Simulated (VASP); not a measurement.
# SrC2 (I4/mmm) in VASP: electric field gradients with LDA

Aim: the electric field gradients of SrC2 with LDA.

Program: VASP 6.6.1. These are calculated values, not measurements. Logs are shortened: lines on timing, memory, paths and dates and some standing lists are left out, and cuts for length are marked.

## (1) The cell of the first run

It takes space group I4/mmm (No. 139, tetragonal). The conventional cell has a = 4.098 Å, b = 4.098 Å, c = 6.813 Å, α = 90.00°, β = 90.00°, γ = 90.00°. Sr (site symmetry 4/mmm) has 10 C at 2.78 to 2.96 Å within 3.7 Å. C (site symmetry 4mm) has 1 C at 1.25 Å within 1.7 Å.

## (2) Electric field gradients, LDA

INCAR

```
ALGO     = Normal         # electronic algorithm
EDIFF    = 1E-8           # SCF threshold, eV
ENCUT    = 520            # plane-wave cutoff, eV
GGA      = CA             # functional
GGA_COMPAT= False        
ISIF     = 2              # what is computed and relaxed
ISMEAR   = -1             # smearing method
LASPH    = True           # aspherical terms in the spheres
LCHARG   = False          # write CHGCAR
LEFG     = True         
LREAL    = False          # projectors in reciprocal space
LWAVE    = False          # write WAVECAR
NBANDS   = 16             # bands
NELM     = 120            # most SCF steps
PREC     = Accurate       # precision mode
SIGMA    = 0.03           # smearing width, eV
```

KPOINTS

```
k-points
0
Gamma
  10 10 10
```

POSCAR

```
SrC2
1.0
   -2.0488908708      2.0488908708      3.4066710956
    2.0488908708     -2.0488908708      3.4066710956
    2.0488908708      2.0488908708     -3.4066710956
Sr C
1 2
Direct
    0.0000000000      0.0000000000      0.0000000000
    0.4079264400      0.4079264400      0.0000000000
    0.5920735600      0.5920735600      0.0000000000
```

Potentials or basis: VASP PAW LDA potentials, release 64 (Sr_sv, C).

The run is started by

```
$ cat potpaw_LDA.64/Sr_sv/POTCAR potpaw_LDA.64/C/POTCAR > POTCAR
$ mpirun -np 1 vasp_std > vasp.out
```

OUTCAR:

```text
EDIFF = 1E-8
   ENCUT = 520
   GGA = CA
   ISIF = 2
   ISMEAR = -1
   LASPH = True
   LREAL = False
   NELM = 120
   PREC = Accurate

 ion  position               nearest neighbor table
   1  0.000  0.000  0.000-   2 2.78   3 2.78   3 2.96   2 2.96   3 2.96   3 2.96   3 2.96   2 2.96
                             2 2.96   2 2.96
   2  0.408  0.408  0.000-   3 1.25   1 2.78   1 2.96   1 2.96   1 2.96   1 2.96
   3  0.592  0.592  0.000-   2 1.25   1 2.78   1 2.96   1 2.96   1 2.96   1 2.96

  LATTYP: Found a body centered tetragonal cell.
 ALAT       =     4.0977817416
 C/A-ratio  =     1.6626903581

  Lattice vectors:

 A1 = (  -2.0488908708,   2.0488908708,   3.4066710956)
 A2 = (   2.0488908708,  -2.0488908708,   3.4066710956)
 A3 = (   2.0488908708,   2.0488908708,  -3.4066710956)

Analysis of symmetry for initial positions (statically):
=====================================================================
 Subroutine PRICEL returns:
 Original cell was already a primitive cell.

 Routine SETGRP: Setting up the symmetry group for a
 body centered tetragonal supercell.

 Subroutine GETGRP returns: Found 16 space group operations
 (whereof 16 operations were pure point group operations)
 out of a pool of 16 trial point group operations.

The static configuration has the point symmetry D_4h.

Analysis of symmetry for dynamics (positions and initial velocities):
=====================================================================
 Subroutine PRICEL returns:
 Original cell was already a primitive cell.

 Routine SETGRP: Setting up the symmetry group for a
 body centered tetragonal supercell.

 Subroutine GETGRP returns: Found 16 space group operations
 (whereof 16 operations were pure point group operations)
 out of a pool of 16 trial point group operations.

The dynamic configuration has the point symmetry D_4h.

 Subroutine INISYM returns: Found 16 space group operations
 (whereof 16 operations are pure point group operations),
 and found     1 'primitive' translations

----------------------------------------------------------------------------------------

                                     Primitive cell

  volume of cell :      57.2042

  direct lattice vectors                    reciprocal lattice vectors
    -2.048890871  2.048890871  3.406671096     0.000000000  0.244034471  0.146770846
     2.048890871 -2.048890871  3.406671096     0.244034471  0.000000000  0.146770846
     2.048890871  2.048890871 -3.406671096     0.244034471  0.244034471  0.000000000

  length of vectors
     4.472283036  4.472283036  4.472283036     0.284770968  0.284770968  0.345116859

  position of ions in fractional coordinates (direct lattice)
     0.000000000  0.000000000  0.000000000
     0.407926440  0.407926440  0.000000000
     0.592073560  0.592073560  0.000000000

  ion indices of the primitive-cell ions
   primitive index   ion index
                 1           1
                 2           2
                 3           3

----------------------------------------------------------------------------------------

 KPOINTS: k-points

Automatic generation of k-mesh.
 Grid dimensions read from file:
 generate k-points for:   10   10   10

 Generating k-lattice:

  Cartesian coordinates                     Fractional coordinates (reciprocal lattice)
     0.000000000  0.024403447  0.014677085     0.100000000 -0.000000000  0.000000000
     0.024403447  0.000000000  0.014677085    -0.000000000  0.100000000  0.000000000
     0.024403447  0.024403447  0.000000000     0.000000000  0.000000000  0.100000000

  Length of vectors
     0.028477097  0.028477097  0.034511686

  Shift w.r.t. Gamma in fractional coordinates (k-lattice)
     0.000000000  0.000000000  0.000000000

 Subroutine IBZKPT returns following result:
 ===========================================

 Found    102 irreducible k-points:

 Following reciprocal coordinates:
            Coordinates               Weight
  0.000000  0.000000  0.000000      1.000000
  0.100000 -0.000000  0.000000      8.000000
  0.200000 -0.000000  0.000000      8.000000
  0.300000 -0.000000  0.000000      8.000000
  0.400000 -0.000000  0.000000      8.000000
  0.500000 -0.000000  0.000000      4.000000
[... 16 lines left out ...]
  0.300000  0.300000  0.000000      8.000000
  0.400000  0.300000  0.000000     16.000000
 [... further k-points ...]
   k-points           NKPTS =    102   k-points in BZ     NKDIM =    102   number of bands    NBANDS=     16
   number of dos      NEDOS =    301   number of ions     NIONS =      3
   total plane-waves  NPLWV =  46656
   dimension x,y,z NGX =    36 NGY =   36 NGZ =   36
   dimension x,y,z NGXF=    72 NGYF=   72 NGZF=   72
   ions per type =               1   2
   NGX,Y,Z   is equivalent  to a cutoff of  13.38, 13.38, 13.38 a.u.
   NGXF,Y,Z  is equivalent  to a cutoff of  26.76, 26.76, 26.76 a.u.
 SYSTEM =  unknown system
   PREC   = accura    normal or accurate (medium, high low for compatibility)
   ISTART =      0    job   : 0-new  1-cont  2-samecut
   ICHARG =      2    charge: 1-file 2-atom 10-const
   ISPIN  =      1    spin polarized calculation?
   LNONCOLLINEAR =      F non collinear calculations
   LSORBIT =      F    spin-orbit coupling
   LASPH  =      T    aspherical Exc in radial PAW
   ENCUT  =  520.0 eV  38.22 Ry    6.18 a.u.   8.32  8.32  8.32*2*pi/ulx,y,z
   NELM   =    120;   NELMIN=  2; NELMDL= -5     # of ELM steps
   EDIFF  = 0.1E-07   stopping-criterion for ELM
   LREAL  =      F    real-space projection
   EDIFFG = 0.1E-06   stopping-criterion for IOM
   NSW    =      0    number of steps for IOM
   IBRION =     -1    ionic relax: 0-MD 1-quasi-New 2-CG
   NFREE  =      0    steps in history (QN), initial steepest desc. (CG)
   ISIF   =      2    stress and relaxation
   ISYM   =      2    0-nonsym 1-usesym 2-fastsym
   POTIM  = 0.5000    time-step for ionic-motion
   TEBEG  =    0.0;   TEEND  =   0.0 temperature during run
   PSTRESS=    0.0 pullay stress
   NELECT =      18.0000    total number of electrons
   NUPDOWN=      -1.0000    fix difference up-down
   EMIN   =  10.00;   EMAX   =-10.00  energy-range for DOS
   EFERMI =   0.00;   METHOD = LEGACY
   ISMEAR =    -1;   SIGMA  =   0.03  broadening in eV -4-tet -1-fermi 0-gaus
   EFERMI_NEDOS =   21; number of points for ismear=-14 and -15
   IALGO  =     38    algorithm
   IMIX   =      4    mixing-type and parameters
     AMIX     =   0.40;   BMIX     =  1.00
     AMIX_MAG =   1.60;   BMIX_MAG =  1.00
  volume/ion in A,a.u.               =      19.07       128.68
  Fermi-wavevector in a.u.,A,eV,Ry     =   1.113499  2.104207 16.869583  1.239879
  Thomas-Fermi vector in A             =   2.250084
   LORBIT       =      0    0 simple, 1 ext, 2 COOP (PROOUT), +10 PAW based schemes
   GGA     = CA    functional components
   LHFCALC =     F    Hartree Fock is set to
   AEXX    =    0.0000 exact exchange contribution
   IVDW    =     0    specifies the selected vdW correction
   LEPSILON=     F    determine dielectric tensor
   LRPA    =     F    only Hartree local field effects (RPA)
 non-spin polarized calculation
  energy-cutoff  :      520.00
  volume of cell :       57.20
 maximum number of plane-waves:      1565
 NGX is ok and might be reduce to    36

 number of electron      18.0000000 magnetization

 Free energy of the ion-electron system (eV)
  ---------------------------------------------------
  ext. energy  EPLUGINS =         0.00000000
  ---------------------------------------------------
  free energy    TOTEN  =       -21.73717333 eV

  energy without entropy =      -21.73717333  energy(sigma->0) =      -21.73717333

 E-fermi :   1.1565     XC(G=0):  -9.3569

 val. band max:        0.4965232920   @ k =  -0.4000  -0.4000   0.4000
 cond. band min:       1.9947466999   @ k =   0.5000   0.5000   0.0000
 fundamental gap:      1.4982234078
 Fermi energy:         1.1564692968

 k-point     1 :       0.0000    0.0000    0.0000
  band No.  band energies     occupation
      1     -32.5374      2.00000
      2     -14.6244      2.00000
      3     -14.6244      2.00000
      4     -14.5168      2.00000
      5     -11.7910      2.00000
      6      -1.7218      2.00000
[... 433 lines left out ...]
      3     -14.7712      2.00000
      4     -14.5945      2.00000
      5     -11.4588      2.00000
      6      -2.7478      2.00000
[... 8 lines left out ...]
     15       9.3234      0.00000
     16       9.6021      0.00000

 [... further k-points ...]

------------------------ aborting loop because EDIFF is reached ----------------------------------------

  FORCE on cell =-STRESS in cart. coord.  units (eV):
  Direction    XX          YY          ZZ          XY          YZ          ZX
  --------------------------------------------------------------------------------------
  -------------------------------------------------------------------------------------
  Total       -1.1254469     -1.1254469     -1.2815814      0.0000000     -0.0000000      0.0000000
  in kB      -31.5215634    -31.5215634    -35.8945836      0.0000000     -0.0000000      0.0000000
  external PRESSURE =     -32.9792368 kB  Pullay stress =       0.0000000 kB

 VOLUME and BASIS-vectors are now :
 -----------------------------------------------------------------------------
  energy-cutoff  :      520.00
  volume of cell :       57.20
      direct lattice vectors                 reciprocal lattice vectors
    -2.048890871  2.048890871  3.406671096     0.000000000  0.244034471  0.146770846
     2.048890871 -2.048890871  3.406671096     0.244034471  0.000000000  0.146770846
     2.048890871  2.048890871 -3.406671096     0.244034471  0.244034471  0.000000000

 POSITION                                       TOTAL-FORCE (eV/Angst)
 -----------------------------------------------------------------------------------
      0.00000      0.00000      0.00000        -0.000000     -0.000000      0.000000
      0.00000      0.00000      2.77934         0.000000      0.000000     -0.116269
      0.00000      0.00000      4.03400         0.000000      0.000000      0.116269
 -----------------------------------------------------------------------------------
    total drift:                                0.000000      0.000000      0.000000

  FREE ENERGIE OF THE ION-ELECTRON SYSTEM (eV)
  ---------------------------------------------------
  free  energy   TOTEN  =       -21.7371733290 eV

  energy  without entropy=      -21.7371733290  energy(sigma->0) =      -21.73717333

 Electric field gradients (V/A^2)
---------------------------------------------------------------------
 ion       V_xx      V_yy      V_zz      V_xy      V_xz      V_yz
---------------------------------------------------------------------
   1      31.866    31.866   -63.732     0.000     0.000     0.000
   2      38.750    38.750   -77.501     0.000     0.000     0.000
   3      38.750    38.750   -77.501     0.000     0.000     0.000
---------------------------------------------------------------------

 Electric field gradients after diagonalization (V/A^2)
 (convention: |V_zz| > |V_xx| > |V_yy|)
----------------------------------------------------------------------
 ion       V_xx      V_yy      V_zz     asymmetry (V_yy - V_xx)/ V_zz
----------------------------------------------------------------------
   1      31.866    31.866   -63.732       0.000
   2      38.750    38.750   -77.501       0.000
   3      38.750    38.750   -77.501       0.000
----------------------------------------------------------------------

           NMR quadrupolar parameters

 Cq : quadrupolar parameter    Cq=e*Q*V_zz/h
 eta: asymmetry parameters     (V_yy - V_xx)/ V_zz
 Q  : nuclear electric quadrupole moment in mb (millibarn)
----------------------------------------------------------------------
 ion       Cq(MHz)       eta       Q (mb)
----------------------------------------------------------------------
   1      -0.154       0.000       1.000
   2      -0.187       0.000       1.000
   3      -0.187       0.000       1.000
----------------------------------------------------------------------
```

Run time: 96 s. Hardware: 1 thread of Intel Xeon 8481C, shared host; peak memory 0.23 GiB.

What came out:

```
Free energy                             : -21.7372 eV
Pressure                                : -3.3 GPa
Largest force                           : 0.116 eV/Å
Band gap on the k mesh                  : 1.50 eV (least direct gap 2.30 eV)
Largest electric field gradient by atom : Sr -63.7; C -77.5 V/Å²
```

Forces on the atoms (eV/Å):
```
Sr   0.000  0.000  0.000
C    0.000  0.000 -0.116
C    0.000  0.000  0.116
```

Levels at points of the mesh, in eV from the valence-band top:
```
           k point  band 6  band 7  band 8  band 9  band 10  band 11  band 12  band 13
(0.00, 0.00, 0.00)   -2.22   -2.17   -0.89   -0.89     3.42     3.42     4.39     5.24
(0.50, 0.00, 0.00)   -3.67   -2.18   -1.70   -0.35     4.79     5.88     6.29     6.89
(0.50, 0.50, 0.00)   -2.63   -1.93   -1.22   -0.81     1.50     5.91     7.29     8.39
(0.50, 0.50, 0.50)   -3.55   -1.25   -1.25   -0.02     3.17     5.78     6.83     6.83
```

Electric field gradients, principal values (V/Å²):
| atom | least | middle | greatest (by size) |
| --- | --- | --- | --- |
| 1 Sr | 31.866 | 31.866 | -63.732 |
| 2 C | 38.750 | 38.750 | -77.501 |
| 3 C | 38.750 | 38.750 | -77.501 |

Caveat: the cell stands under tension; without QUAD_EFG the Cq values of the log hold for a quadrupole moment of 1 mb, not for the nuclei.
